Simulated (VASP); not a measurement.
# TiSi2 (Immm) in VASP: a series of runs

The runs below take TiSi2 through single point, with PBEsol.

Everything below comes from runs of VASP 6.6.1. Logs are shortened: lines on timing, memory, paths and dates and some standing lists are left out, and cuts for length are marked.

## (1) The cell of the first run

The structure is orthorhombic, space group Immm (No. 71). The conventional cell has a = 3.010 Å, b = 3.476 Å, c = 8.551 Å, α = 90.00°, β = 90.00°, γ = 90.00°. Within 3.5 Å of Ti (site symmetry mmm) lie 10 Si at 2.64 to 2.98 Å and 4 Ti at 3.01 to 3.48 Å. Si (site symmetry mm2) has 9 Si at 2.59 to 3.48 Å and 5 Ti at 2.64 to 2.98 Å within 3.5 Å.

## (2) Single point, PBEsol (atoms shifted along a free coordinate)

File INCAR:

```
SYSTEM = TiSi2
ALGO     = Normal         ! electronic algorithm
EDIFF    = 1E-6           ! SCF threshold, eV
ENCUT    = 520            ! plane-wave cutoff, eV
GGA      = PS             ! functional
ISIF     = 2              ! what is computed and relaxed
ISMEAR   = 0              ! smearing method
LASPH    = .True.         ! aspherical terms in the spheres
LCHARG   = .False.        ! write CHGCAR
LREAL    = .False.        ! projectors in reciprocal space
LWAVE    = .False.        ! write WAVECAR
NBANDS   = 17             ! bands
NELM     = 80             ! most SCF steps
PREC     = Accurate       ! precision mode
SIGMA    = 0.15           ! smearing width, eV
```

File KPOINTS:

```
k-points
0
Gamma
  18 18 18
  0 0 0
```

File POSCAR:

```
TiSi2
1.0
   -1.5051685006      1.7382168590      4.2752973268
    1.5051685006     -1.7382168590      4.2752973268
    1.5051685006      1.7382168590     -4.2752973268
Ti Si
1 2
Direct
    0.0000000000      0.0000000000      0.0000000000
    0.3483862536      0.3483862536      0.0000000000
    0.6516137464      0.6516137464      0.0000000000
```

Potentials or basis: VASP PAW PBE potentials, release 64 (Ti_sv, Si).

On the command line:

```
$ cat potpaw_PBE.64/Ti_sv/POTCAR potpaw_PBE.64/Si/POTCAR > POTCAR
$ mpirun -np 1 vasp_std > vasp.out
```

OUTCAR:

```text
SYSTEM = TiSi2
   EDIFF = 1E-6
   ENCUT = 520
   GGA = PS
   ISIF = 2
   ISMEAR = 0
   LASPH = .True.
   LREAL = .False.
   NELM = 80
   PREC = Accurate

 ion  position               nearest neighbor table
   1  0.000  0.000  0.000-   3 2.64   3 2.64   3 2.64   2 2.64   3 2.64   2 2.64   2 2.64   2 2.64
                             2 2.98   3 2.98
   2  0.348  0.348  0.000-   3 2.59   1 2.64   1 2.64   1 2.64   1 2.64   3 2.85   3 2.85   3 2.85
                             3 2.85   1 2.98
   3  0.652  0.652  0.000-   2 2.59   1 2.64   1 2.64   1 2.64   1 2.64   2 2.85   2 2.85   2 2.85
                             2 2.85   1 2.98

  LATTYP: Found a body centered orthorhombic cell.
 ALAT       =     3.0103370012
 B/A-ratio  =     1.1548320725
 C/A-ratio  =     2.8404111069

  Lattice vectors:

 A1 = (  -1.5051685006,   1.7382168590,   4.2752973268)
 A2 = (   1.5051685006,  -1.7382168590,   4.2752973268)
 A3 = (   1.5051685006,   1.7382168590,  -4.2752973268)

Analysis of symmetry for initial positions (statically):
=====================================================================
 Subroutine PRICEL returns:
 Original cell was already a primitive cell.

 Routine SETGRP: Setting up the symmetry group for a
 body centered orthorhombic supercell.

 Subroutine GETGRP returns: Found  8 space group operations
 (whereof  8 operations were pure point group operations)
 out of a pool of  8 trial point group operations.

The static configuration has the point symmetry D_2h.

Analysis of symmetry for dynamics (positions and initial velocities):
=====================================================================
 Subroutine PRICEL returns:
 Original cell was already a primitive cell.

 Routine SETGRP: Setting up the symmetry group for a
 body centered orthorhombic supercell.

 Subroutine GETGRP returns: Found  8 space group operations
 (whereof  8 operations were pure point group operations)
 out of a pool of  8 trial point group operations.

The dynamic configuration has the point symmetry D_2h.

 Subroutine INISYM returns: Found  8 space group operations
 (whereof  8 operations are pure point group operations),
 and found     1 'primitive' translations

----------------------------------------------------------------------------------------

                                     Primitive cell

  volume of cell :      44.7420
[... 90 lines left out ...]
   NELM   =     80;   NELMIN=  2; NELMDL= -5     # of ELM steps
   EDIFF  = 0.1E-05   stopping-criterion for ELM
   LREAL  =      F    real-space projection
   EDIFFG = 0.1E-04   stopping-criterion for IOM
   NSW    =      0    number of steps for IOM
   IBRION =     -1    ionic relax: 0-MD 1-quasi-New 2-CG
   NFREE  =      0    steps in history (QN), initial steepest desc. (CG)
   ISIF   =      2    stress and relaxation
   ISYM   =      2    0-nonsym 1-usesym 2-fastsym
   POTIM  = 0.5000    time-step for ionic-motion
   TEBEG  =    0.0;   TEEND  =   0.0 temperature during run
   PSTRESS=    0.0 pullay stress
   NELECT =      20.0000    total number of electrons
   NUPDOWN=      -1.0000    fix difference up-down
   EMIN   =  10.00;   EMAX   =-10.00  energy-range for DOS
   EFERMI =   0.00;   METHOD = LEGACY
   ISMEAR =     0;   SIGMA  =   0.15  broadening in eV -4-tet -1-fermi 0-gaus
   EFERMI_NEDOS =   21; number of points for ismear=-14 and -15
   IALGO  =     38    algorithm
   IMIX   =      4    mixing-type and parameters
     AMIX     =   0.40;   BMIX     =  1.00
     AMIX_MAG =   1.60;   BMIX_MAG =  1.00
  volume/ion in A,a.u.               =      14.91       100.64
  Fermi-wavevector in a.u.,A,eV,Ry     =   1.251737  2.365440 21.318222  1.566845
  Thomas-Fermi vector in A             =   2.385670
   LORBIT       =      0    0 simple, 1 ext, 2 COOP (PROOUT), +10 PAW based schemes
   GGA     = PS    functional components
   LHFCALC =     F    Hartree Fock is set to
   AEXX    =    0.0000 exact exchange contribution
   IVDW    =     0    specifies the selected vdW correction
   LEPSILON=     F    determine dielectric tensor
   LRPA    =     F    only Hartree local field effects (RPA)
 non-spin polarized calculation
 Gauss-broadening in eV      SIGMA  =   0.15
  energy-cutoff  :      520.00
  volume of cell :       44.74
 maximum number of plane-waves:      1244
   NGX = 19   NGY = 19   NGZ = 19

 number of electron      20.0000001 magnetization

 Free energy of the ion-electron system (eV)
  ---------------------------------------------------
  ext. energy  EPLUGINS =         0.00000000
  ---------------------------------------------------
  free energy    TOTEN  =       -21.08804456 eV

  energy without entropy =      -21.06964311  energy(sigma->0) =      -21.07884383

 E-fermi :   9.1738     XC(G=0): -11.5384

 val. band max:        9.1711406476   @ k =  -0.2778   0.3889   0.1111
 cond. band min:       9.1743773566   @ k =  -0.3889  -0.4444   0.3333
 fundamental gap:      0.0032367090
 Fermi energy:         9.1737833766

 k-point     1 :       0.0000    0.0000    0.0000
  band No.  band energies     occupation
      1     -46.8833      2.00000
      2     -23.3113      2.00000
      3     -23.3048      2.00000
      4     -23.0689      2.00000
      5      -2.6957      2.00000
      6       4.1809      2.00000
[... 457 lines left out ...]
      4     -23.0738      2.00000
      5      -1.6360      2.00000
      6       3.0931      2.00000
[... 9 lines left out ...]
     16      16.0217      0.00000
     17      17.0500      0.00000

 [... further k-points ...]

------------------------ aborting loop because EDIFF is reached ----------------------------------------

  FORCE on cell =-STRESS in cart. coord.  units (eV):
  Direction    XX          YY          ZZ          XY          YZ          ZX
  --------------------------------------------------------------------------------------
  -------------------------------------------------------------------------------------
  Total       -1.9518783     -1.1272383     -2.2291768     -0.0000000      0.0000000      0.0000000
  in kB      -69.8952909    -40.3655551    -79.8251441     -0.0000000      0.0000000      0.0000000
  external PRESSURE =     -63.3619967 kB  Pullay stress =       0.0000000 kB

 VOLUME and BASIS-vectors are now :
 -----------------------------------------------------------------------------
  energy-cutoff  :      520.00
  volume of cell :       44.74
      direct lattice vectors                 reciprocal lattice vectors
    -1.505168501  1.738216859  4.275297327     0.000000000  0.287651105  0.116950930
     1.505168501 -1.738216859  4.275297327     0.332188722  0.000000000  0.116950930
     1.505168501  1.738216859 -4.275297327     0.332188722  0.287651105  0.000000000

 POSITION                                       TOTAL-FORCE (eV/Angst)
 -----------------------------------------------------------------------------------
      0.00000      0.00000      0.00000         0.000000     -0.000000     -0.000000
      0.00000      0.00000      2.97891        -0.000000      0.000000     -1.061905
      0.00000      0.00000      5.57169         0.000000      0.000000      1.061905
 -----------------------------------------------------------------------------------
    total drift:                               -0.000000      0.000000      0.000000

  FREE ENERGIE OF THE ION-ELECTRON SYSTEM (eV)
  ---------------------------------------------------
  free  energy   TOTEN  =       -21.0880445647 eV

  energy  without entropy=      -21.0696431051  energy(sigma->0) =      -21.07884383
```

OSZICAR:

```text
N       E                     dE             d eps       ncg     rms          rms(c)
DAV:   1     0.130268664600E+03    0.13027E+03   -0.95484E+03 29410   0.120E+03
DAV:   2    -0.140357735193E+02   -0.14430E+03   -0.14054E+03 30104   0.313E+02
DAV:   3    -0.227748090597E+02   -0.87390E+01   -0.85473E+01 45208   0.712E+01
DAV:   4    -0.230263899812E+02   -0.25158E+00   -0.25079E+00 36592   0.110E+01
DAV:   5    -0.230346031133E+02   -0.82131E-02   -0.82111E-02 45944   0.187E+00    0.126E+01
DAV:   6    -0.215364020873E+02    0.14982E+01   -0.15556E+01 37830   0.344E+01    0.509E+00
DAV:   7    -0.211502436317E+02    0.38616E+00   -0.36865E+00 37750   0.157E+01    0.349E+00
DAV:   8    -0.210944544119E+02    0.55789E-01   -0.47165E-01 35451   0.600E+00    0.760E-01
DAV:   9    -0.210882121805E+02    0.62422E-02   -0.74904E-02 36115   0.258E+00    0.335E-01
DAV:  10    -0.210879589792E+02    0.25320E-03   -0.41889E-03 37866   0.507E-01    0.126E-01
DAV:  11    -0.210881230810E+02   -0.16410E-03   -0.11695E-03 42104   0.246E-01    0.974E-02
DAV:  12    -0.210880485643E+02    0.74517E-04   -0.30736E-04 36731   0.154E-01    0.244E-02
DAV:  13    -0.210880447383E+02    0.38261E-05   -0.15864E-05 39935   0.266E-02    0.648E-03
DAV:  14    -0.210880445647E+02    0.17355E-06   -0.59721E-07 17323   0.568E-03
   1 F= -.21088045E+02 E0= -.21078844E+02  d E =-.184015E-01
```

Run time: 10 min. Hardware: 1 thread of Intel Xeon Platinum 8488C (Sapphire Rapids), shared host; peak memory 0.72 GiB.

Results:

* Free energy: -21.0880 eV
* Pressure: -6.3 GPa
* Largest force: 1.062 eV/Å
* Band gap on the k mesh: zero (bands 10 and 11 overlap by 2.55 eV)

Forces in eV/Å, atoms in the order of the input:
```
Ti   0.000  0.000  0.000
Si   0.000  0.000 -1.062
Si   0.000  0.000  1.062
```

Stress tensor (GPa, compression positive):
```
-6.99  0.00  0.00
 0.00 -4.04  0.00
 0.00  0.00 -7.98
```

Levels at points of the mesh, in eV from the Fermi level:
```
           k point  band 6  band 7  band 8  band 9  band 10  band 11  band 12  band 13  band 14  band 15
(0.00, 0.00, 0.00)   -4.99   -4.12   -1.48   -0.75     0.95     2.11     2.21     2.90     3.65     4.50
(0.50, 0.00, 0.00)   -8.14   -4.18   -3.91   -0.51     0.46     1.98     2.35     3.19     3.33     5.89
(0.00, 0.50, 0.00)   -7.26   -3.74   -3.63   -1.31    -0.23     1.03     3.12     3.25     3.52     4.05
(0.50, 0.50, 0.00)   -4.37   -4.37   -4.05   -2.34    -1.34    -1.30     2.71     3.27     3.38     3.43
(0.50, 0.50, 0.50)   -9.45   -1.15   -0.65    0.15     0.36     1.82     2.15     2.66     3.41     4.02
```

Caveat: the cell differs from its parent crystal (atoms shifted along a free coordinate); the cell stands under tension; the PAW data sets were made with another functional, which shifts forces and pressure a little.

## (3) Single point, PBEsol

File INCAR:

```
SYSTEM = TiSi2
  ALGO = Normal
  EDIFF = 1E-7
  ENCUT = 520
  GGA = PS
  ISIF = 2
  ISMEAR = 0
  LASPH = .True.
  LCHARG = .True.
  LELF = .True.
  LREAL = .False.
  LVHAR = .True.
  LWAVE = .False.
  NBANDS = 17
  NELM = 80
  PREC = Accurate
  SIGMA = 0.15
```

KPOINTS is that of step 2.

File POSCAR:

```
TiSi2
1.0
   -1.5051685006      1.7382168590      4.2752973268
    1.5051685006     -1.7382168590      4.2752973268
    1.5051685006      1.7382168590     -4.2752973268
Ti Si
1 2
Direct
    0.0000000000      0.0000000000      0.0000000000
    0.3303876381      0.3303876381      0.0000000000
    0.6696123619      0.6696123619      0.0000000000
```

Potentials or basis: VASP PAW PBE potentials, release 64 (Ti_sv, Si).

On the command line:

```
$ cat potpaw_PBE.64/Ti_sv/POTCAR potpaw_PBE.64/Si/POTCAR > POTCAR
$ mpirun -np 1 vasp_std > vasp.out
```

Wall time 10 min (1 thread of Intel Xeon Platinum 8488C (Sapphire Rapids), shared host); peak memory 0.72 GiB.

It converged, with:

```yaml
Free_energy: -21.2409 eV
Pressure: -9.6 GPa
Largest_force: 0.042 eV/Å
Band_gap_on_the_k_mesh: zero (bands 10 and 11 overlap by 2.26 eV)
```

Forces on the atoms (eV/Å):
```
Ti   0.000  0.000  0.000
Si   0.000  0.000  0.042
Si   0.000  0.000 -0.042
```

Stress tensor (GPa, compression positive):
```
 -8.79   0.00   0.00
  0.00  -9.93   0.00
  0.00   0.00 -10.02
```

Levels at points of the mesh, in eV from the Fermi level:
```csv
k point,band 8,band 9,band 10,band 11,band 12,band 13
"(0.00, 0.00, 0.00)",-1.97,-0.54,0.66,2.03,2.24,3.02
"(0.50, 0.00, 0.00)",-3.63,-0.61,0.84,1.91,2.43,3.29
"(0.00, 0.50, 0.00)",-3.28,-0.86,-0.38,0.97,2.75,3.14
"(0.50, 0.50, 0.00)",-4.69,-2.75,-1.18,-0.66,2.59,2.72
"(0.50, 0.50, 0.50)",-1.12,-0.27,0.47,1.83,2.24,2.29
```

Caveat: the cell stands under tension; the PAW data sets were made with another functional, which shifts forces and pressure a little.

## (4) Single point, PBEsol (atoms shifted along a free coordinate)

File INCAR:

```
SYSTEM = TiSi2
PREC = Accurate
ENCUT = 520
EDIFF = 1E-7
ISMEAR = 0
SIGMA = 0.15
LREAL = .False.
LASPH = .True.
NELM = 60
ALGO = Normal
ISIF = 2
LWAVE = .False.
LCHARG = .False.
GGA = PS
NBANDS = 17
```

File KPOINTS:

```
regular mesh
0
Gamma
  18 18 18
  0 0 0
```

File POSCAR:

```
TiSi2
1.0
   -1.4472231254      1.6712996813      4.1107086394
    1.4472231254     -1.6712996813      4.1107086394
    1.4472231254      1.6712996813     -4.1107086394
Ti Si
1 2
Direct
    0.0000000000      0.0000000000      0.0000000000
    0.3213883304      0.3213883304      0.0000000000
    0.6786116696      0.6786116696      0.0000000000
```

On the command line:

```
$ cat potpaw_PBE.64/Ti_sv/POTCAR potpaw_PBE.64/Si/POTCAR > POTCAR
$ mpirun -np 1 vasp_std > vasp.out
```

Wall time 17 min (1 thread of Intel Xeon 6975P-C (Granite Rapids), shared host); peak memory 0.66 GiB.

The run converged. Its results:

* Free energy: -21.2524 eV
* Pressure: 7.2 GPa
* Largest force: 0.816 eV/Å
* Band gap on the k mesh: zero (bands 10 and 11 overlap by 2.36 eV)

Forces in eV/Å, atoms in the order of the input:
```
Ti   0.000  0.000  0.000
Si   0.000  0.000  0.816
Si   0.000  0.000 -0.816
```

Stress tensor (GPa, compression positive):
```
7.15 0.00 0.00
0.00 5.43 0.00
0.00 0.00 9.01
```

Levels at points of the mesh, in eV from the Fermi level:
```csv
k point,band 6,band 7,band 8,band 9,band 10,band 11,band 12,band 13,band 14,band 15
"(0.00, 0.00, 0.00)",-4.71,-4.03,-2.49,-0.64,0.55,1.86,2.61,3.78,4.07,4.21
"(0.50, 0.00, 0.00)",-9.72,-4.32,-3.76,-0.76,1.08,2.09,2.84,3.88,4.58,5.36
"(0.00, 0.50, 0.00)",-8.57,-3.53,-3.34,-0.85,-0.55,0.95,2.56,3.59,4.64,4.76
"(0.50, 0.50, 0.00)",-5.93,-5.58,-4.87,-3.18,-1.35,-0.33,2.74,3.17,3.20,3.81
"(0.50, 0.50, 0.50)",-8.73,-1.58,-1.49,-0.64,0.55,2.07,2.26,2.68,4.00,4.23
```

Caveat: the cell differs from its parent crystal (atoms shifted along a free coordinate); the cell stands under pressure; the PAW data sets were made with another functional, which shifts forces and pressure a little.

[end of part 1 of 2]
